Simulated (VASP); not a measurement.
Set up this calculation in VASP 6.6.1, as the native input.

```yaml
Task: single point
Functional: LDA
Potentials_or_basis: VASP PAW LDA potentials, release 64 (Zn, H)
Cutoff: 400 eV
k_mesh: 4 × 3 × 3
Occupations: gaussian, width 0.05 eV
Spin: no spin polarisation
Dipole_correction: no
Further_INCAR_settings: ALGO = Normal; EDIFF = 1e-06; NBANDS = 84
```

The structure of Zn12H (a cell with a defect) lies in POSCAR:

```
Zn12H
1.0
    5.3200000000      0.0000000000      0.0000000000
   -3.9900000000      6.9108830000      0.0000000000
    0.0000000000      0.0000000000      4.9369600000
Zn H
12 1
Direct
   -0.0175793728      0.0107766258      0.0398376734
    0.1744390381      0.2171683416      0.5553063019
   -0.0140555796      0.3457915580      0.0189013077
    0.1823381781      0.5857050394      0.4662132162
   -0.0174667629      0.6798691282      0.0068835883
    0.1465838426      0.8852726924      0.5144823940
    0.4772831607      0.0068241641     -0.0117639195
    0.6257480821      0.2067580944      0.4494741703
    0.4833116178      0.3491756408      0.0256398674
    0.6577156162      0.5577361098      0.5292507940
    0.4889531375      0.6813495468      0.0075957674
    0.6653660347      0.8964356653      0.5357221853
    0.9777498253      0.3477927495     -0.3851748849
```

The input as run:

INCAR

```
SYSTEM = Zn12H
PREC     = Accurate       ! precision mode
ENCUT    = 400            ! plane-wave cutoff, eV
EDIFF    = 1E-6           ! SCF threshold, eV
ISMEAR   = 0              ! smearing method
SIGMA    = 0.05           ! smearing width, eV
LREAL    = .FALSE.        ! projectors in reciprocal space
LASPH    = .TRUE.         ! aspherical terms in the spheres
NELM     = 120            ! most SCF steps
ALGO     = Normal         ! electronic algorithm
ISIF     = 2              ! what is computed and relaxed
LWAVE    = .FALSE.        ! write WAVECAR
LCHARG   = .FALSE.        ! write CHGCAR
NBANDS   = 84             ! bands
GGA_COMPAT= .FALSE.
```

KPOINTS

```
Automatic mesh
0
G
  4 3 3
  0 0 0
```

Potentials or basis: VASP PAW LDA potentials, release 64 (Zn, H).

Run with:

```bash
$ cat potpaw_LDA.64/Zn/POTCAR potpaw_LDA.64/H/POTCAR > POTCAR
$ mpirun -np 1 vasp_std > vasp.out
```

Results of the run:

The pressure is -5.9 GPa and the largest force is 0.024 eV/Å. The band gap on the k mesh is zero (an odd number of electrons rules out a gap without spin polarisation).

Caveat: the k points lie up to 0.42 Å⁻¹ apart, too coarse for converged energies and pressures of a metal.

Wall time 3.6 min on 1 thread of Oxide Virtual Turin-like Processor (shared host), peak memory 0.24 GiB.
